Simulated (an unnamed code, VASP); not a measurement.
**Two plane-wave programs on MoSeS**

The input INCAR:

```
SYSTEM = MoSeS
  PREC = Accurate
  ENCUT = 400
  EDIFF = 1E-6
  ISMEAR = 0
  SIGMA = 0.02
  LREAL = .FALSE.
  LASPH = .TRUE.
  NELM = 120
  ALGO = Normal
  ISIF = 2
  LWAVE = .FALSE.
  LCHARG = .FALSE.
  LDIPOL = .TRUE.
  IDIPOL = 3
  DIPOL = 0.5 0.5 0.501
  GGA = PE
  NBANDS = 20
  GGA_COMPAT = .FALSE.
  NELMDL = -8
```

Contents of KPOINTS:

```
Automatic mesh
0
G
  12 12 1
  0 0 0
```

File POSCAR:

```
MoSeS
1.0
    3.2171494450      0.0000000000      0.0000000000
   -1.6085747220      2.7861331470      0.0000000000
    0.0000000000      0.0000000000     26.4856588470
Mo Se S
1 1 1
Direct
    0.0000000000      0.0000000000      0.5033147166
    0.3333333333      0.6666666667      0.4387814092
    0.3333333333      0.6666666667      0.5612185908
```

Input for the unnamed code:

```yaml
crystal:
  lattice:
    - [3.217149445, 0.0, 0.0]
    - [-1.608574722, 2.786133147, 0.0]
    - [0.0, 0.0, 26.485658847]
  atoms:
    - { symbol: Mo, position: [0.0, 0.0, 0.5033147166] }
    - { symbol: Se, position: [0.3333333333, 0.6666666667, 0.4387814092] }
    - { symbol: S, position: [0.3333333333, 0.6666666667, 0.5612185908] }
  periodic: [true, true, false]
basis:
  ecutwfc: 420
kpoints:
  mp_grid: { grid: [12, 12, 1] }
  band_path:
    path:
      - [0.0, 0.0, 0.0]
      - [0.013302806, 0.0, 0.0]
      - [0.486697194, 0.0, 0.0]
      - [0.055555556, 0.0, 0.0]
      - [0.111111111, 0.0, 0.0]
      - [0.166666667, 0.0, 0.0]
      - [0.222222222, 0.0, 0.0]
      - [0.277777778, 0.0, 0.0]
      - [0.333333333, 0.0, 0.0]
      - [0.388888889, 0.0, 0.0]
      - [0.444444444, 0.0, 0.0]
      - [0.5, 0.0, 0.0]
      - [0.492319621, 0.015360757, 0.0]
      - [0.341013712, 0.317972576, 0.0]
      - [0.481481481, 0.037037037, 0.0]
      - [0.462962963, 0.074074074, 0.0]
      - [0.444444444, 0.111111111, 0.0]
      - [0.425925926, 0.148148148, 0.0]
      - [0.407407407, 0.185185185, 0.0]
      - [0.388888889, 0.222222222, 0.0]
      - [0.37037037, 0.259259259, 0.0]
      - [0.351851852, 0.296296296, 0.0]
      - [0.333333333, 0.333333333, 0.0]
      - [0.325652955, 0.325652955, 0.0]
      - [0.007680379, 0.007680379, 0.0]
      - [0.296296296, 0.296296296, 0.0]
      - [0.259259259, 0.259259259, 0.0]
      - [0.222222222, 0.222222222, 0.0]
      - [0.185185185, 0.185185185, 0.0]
      - [0.148148148, 0.148148148, 0.0]
      - [0.111111111, 0.111111111, 0.0]
      - [0.074074074, 0.074074074, 0.0]
      - [0.037037037, 0.037037037, 0.0]
    npoints: 1
scf:
  occupations: { method: gaussian, width: 0.02 }
  n_extra_bands: 6
hamiltonian:
  xc: pbe
  pseudopotentials: { kind: paw, paw: { folder: soft_1 } }
output:
  eigenvalues: true
  forces: true
  stress: true
```

Alike in both runs: task single point; functional PBE; k mesh 12 × 12 × 1; occupations gaussian, width 0.02 eV; no spin polarisation.

|  | VASP | unnamed code |
| --- | --- | --- |
| version | VASP 6.6.1 | unnamed code |
| potentials or method | VASP PAW PBE potentials, release 64 (Mo_sv, Se, S), cutoff 400 eV | plane-wave PAW, scalar-relativistic |
| valence electrons in the cell | 26 | 36 |

```tsv
	VASP	unnamed code	unnamed code less VASP
gap on the k mesh at the Fermi level (eV)	1.67	1.67	-0.002
rms of the force components (eV/Å)	0.064	0.052	-0.0118
```

Atom by atom the forces differ by 0.021 eV/Å (rms over components). With one functional, cell and mesh, what is left measures potentials, basis and numerics. VASP's potentials hold 26 valence electrons a cell and the unnamed code's 36, so a difference there can come from the potentials and not from the codes. The unnamed code's warnings: slab cell height set.

Run times:

- unnamed code: 1.6 s of wall time on 8 threads of an AMD EPYC 9R45 (Zen 5), started by `dft run input.yaml --threads 8 --pin off --max-ram 22528MiB --backend cpu --events-out ev --progress --plain --runs-dir out`.

Each time is that of a single run on a host shared with other jobs, which can slow it. A run may also have computed things that aren't shown. The unnamed code was a development build.
